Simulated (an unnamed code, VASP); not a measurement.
## One calculation of Al8HRu8, two programs

```
Al Ru H
1.0
     6.00688    0.00000    0.00000
     0.00000    6.00688    0.00000
     0.00000    0.00000    6.00688
Al Ru H
8 8 1
Direct
  0.99907 0.00710 0.98681
  0.99907 0.00710 0.51362
  0.99907 0.49784 0.00009
  0.99907 0.49784 0.50035
  0.49907 0.00159 0.99727
  0.49907 0.00158 0.50316
  0.49907 0.49531 0.99706
  0.49907 0.49531 0.50338
  0.24939 0.24777 0.25022
  0.24958 0.25179 0.75021
  0.25915 0.74665 0.25021
  0.24939 0.74843 0.75022
  0.74875 0.24777 0.25022
  0.74857 0.25179 0.75021
  0.73899 0.74665 0.25022
  0.74876 0.74844 0.75022
  0.99907 0.84622 0.25022
```

Alike in both runs: task single point; functional r2SCAN; k mesh 3 × 3 × 3; occupations methfessel-paxton of order 1, width 0.1 eV; no spin polarisation.

|  | VASP | unnamed code |
| --- | --- | --- |
| version | VASP 6.6.1 | unnamed code |
| potentials or method | VASP PAW PBE potentials, release 64 (Al, Ru_pv, H) | plane-wave PAW DFT |
| plane-wave cutoff (eV) | 440 | 500 |
| valence electrons in the cell | 137 | 153 |

|  | VASP | unnamed code | unnamed code less VASP |
| --- | --- | --- | --- |
| rms of the force components (eV/Å) | 0.018 | 0.022 | +0.0045 |

VASP's potentials were made for PBE, not for r2SCAN. VASP's potentials hold 137 valence electrons a cell and the unnamed code's 153, so a difference there can come from the potentials and not from the codes. The unnamed code's warnings: structure snapped to symmetry.

Run times:

|  | VASP | unnamed code |
| --- | --- | --- |
| wall time | not given | 6.1 s |
| run on | 1 core | 4 threads |
| processor | virtual AMD Turin | Intel Xeon Platinum 8488C (Sapphire Rapids) |
| launch command | `mpirun -np 1 vasp_std > vasp.out` | `dft run input.yaml --threads 4 --pin off --max-ram 9420MiB --backend cpu --events-out ev --progress --plain --runs-dir out` |

Each run was timed once on a host shared with other jobs, which can slow it. A run may also have computed things that aren't shown. The unnamed code was a development build. These times show the scale of the cost.
